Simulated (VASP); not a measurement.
Set up this calculation in VASP 6.6.1, as the native input.

| Item | Value |
| --- | --- |
| Task | single point |
| Functional | PBE |
| Potentials or basis | VASP PAW PBE potentials, release 64 (Mg, Ga_d, O) |
| Cutoff | 600 eV |
| k mesh | 4 × 4 × 2 |
| Occupations | gaussian, width 0.15 eV |
| Spin | no spin polarisation |
| Dipole correction | no |
| Further INCAR settings | ALGO = Normal; EDIFF = 1e-06; NBANDS = 28 |

The structure of MgGa2O2 lies in POSCAR:

```
MgGa2O2
1.0
    3.4480635621      0.0000000027      0.0000000000
   -1.7240317834      2.9861106373      0.0000000000
    0.0000000000      0.0000000000      8.0122554279
Mg Ga O
1 2 2
Direct
    0.3333333333      0.6666666667      0.6899948660
    0.0000000000      0.0000000000      0.4505600958
    0.0000000000      0.0000000000      1.0097560136
    0.3333333333      0.6666666667      0.9384541822
    0.0000000000      0.0000000000      0.2299755823
```

The cell was generated, and may not be a known phase.

One way to write it, as run:

INCAR

```
SYSTEM = MgGa2O2
  PREC = Accurate
  ENCUT = 600
  EDIFF = 1E-6
  ISMEAR = 0
  SIGMA = 0.15
  LREAL = .FALSE.
  LASPH = .TRUE.
  NELM = 120
  ALGO = Normal
  ISIF = 2
  LWAVE = .FALSE.
  LCHARG = .FALSE.
  GGA = PE
  NBANDS = 28
  GGA_COMPAT = .FALSE.
```

KPOINTS

```
regular mesh
0
G
  4 4 2
  0 0 0
```

Potentials or basis: VASP PAW PBE potentials, release 64 (Mg, Ga_d, O).

Launch:

```console
$ cat potpaw_PBE.64/Mg/POTCAR potpaw_PBE.64/Ga_d/POTCAR potpaw_PBE.64/O/POTCAR > POTCAR
$ mpirun -np 1 vasp_std > vasp.out
```

It gave:

```yaml
Pressure: 0.2 GPa
Largest_force: 0.043 eV/Å
Band_gap_on_the_k_mesh: 0.47 eV (least direct gap 0.93 eV)
```

Caveat: the k points lie up to 0.53 Å⁻¹ apart.

It took 52 s on 1 thread of Intel Xeon 8481C, with other jobs on the host, peak memory 0.22 GiB.
